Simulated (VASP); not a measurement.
Input of a VASP 6.6.1 run:

Contents of INCAR:

```
SYSTEM = MoS2
PREC = Accurate ; ENCUT = 400
EDIFF = 1E-6 ; ISMEAR = 0
SIGMA = 0.1 ; LREAL = .FALSE.
LASPH = .TRUE. ; NELM = 120
ALGO = Normal ; ISIF = 2
LWAVE = .FALSE. ; LCHARG = .FALSE.
LDIPOL = .TRUE. ; IDIPOL = 3
DIPOL = 0.5 0.5 0.500 ; GGA = PE
IVDW = 12 ; NBANDS = 20
GGA_COMPAT = .FALSE. ; NELMDL = -8
```

Contents of KPOINTS:

```
regular mesh
0
G
  9 9 1
  0 0 0
```

File POSCAR:

```
MoS2
1.0
    3.1540348609      0.0000000000      0.0000000000
   -1.5770174304      2.7314743139      0.0000000000
    0.0000000000      0.0000000000     32.0000000000
Mo S
1 2
Direct
    0.0000000000      0.0000000000      0.5000000000
    0.3333333333      0.6666666667      0.5489830282
    0.3333333333      0.6666666667      0.4510169718
```

Potentials or basis: VASP PAW PBE potentials, release 64 (Mo_sv, S).

Launch:

```console
$ cat potpaw_PBE.64/Mo_sv/POTCAR potpaw_PBE.64/S/POTCAR > POTCAR
$ mpirun -np 1 vasp_std > vasp.out
```

(1) Estimate the largest force.

(2) What does it give for the band gap on the k mesh?

(3) Estimate the dispersion energy per atom.

## Answers

(1) 0.009 eV/Å.

(2) 1.78 eV.

(3) -0.319 eV.

The PBE+D3(BJ) single point behind this (3 atoms in its input) took 62 s of wall time on one MPI rank of Intel Xeon 8481C. The host was shared, so the time is rough.
